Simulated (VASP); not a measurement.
Ni3Ge, 4 atoms in the cell. It takes space group Pm-3m (No. 221, cubic). The conventional cell has a = 3.530 Å, b = 3.530 Å, c = 3.530 Å, α = 90.00°, β = 90.00°, γ = 90.00°. Within 3.3 Å of Ni (site symmetry 4/mmm) lie 8 Ni at 2.50 Å and 4 Ge at 2.50 Å. Ge (site symmetry m-3m) has 12 Ni at 2.50 Å within 3.3 Å. 

```yaml
Program: VASP 6.6.1
Task: single point
Functional: LDA
Potentials_or_basis: VASP PAW LDA potentials, release 64 (Ni, Ge_d)
Cutoff: 600 eV
k_mesh: 6 × 6 × 6
Occupations: gaussian, width 0.1 eV
Spin: collinear spin, ferromagnetic start
Starting_moments: "[2.0, 2.0, 2.0, 0.0] μB"
Dipole_correction: no
Further_INCAR_settings: ALGO = Normal; EDIFF = 1e-06; NBANDS = 34
```

Potentials or basis: VASP PAW LDA potentials, release 64 (Ni, Ge_d).

Command:

```console
$ cat potpaw_LDA.64/Ni/POTCAR potpaw_LDA.64/Ge_d/POTCAR > POTCAR
$ mpirun -np 1 vasp_std > vasp.out
```

Hardware: 1 thread of Intel(R) Xeon(R) Processor (Emerald Rapids), on a shared host.

How long does it take, and how much memory?

Run time: 32 s on 1 thread of Intel(R) Xeon(R) Processor (Emerald Rapids) (shared host), peak memory 0.18 GiB. Counts: scf iterations 13, k points 20.
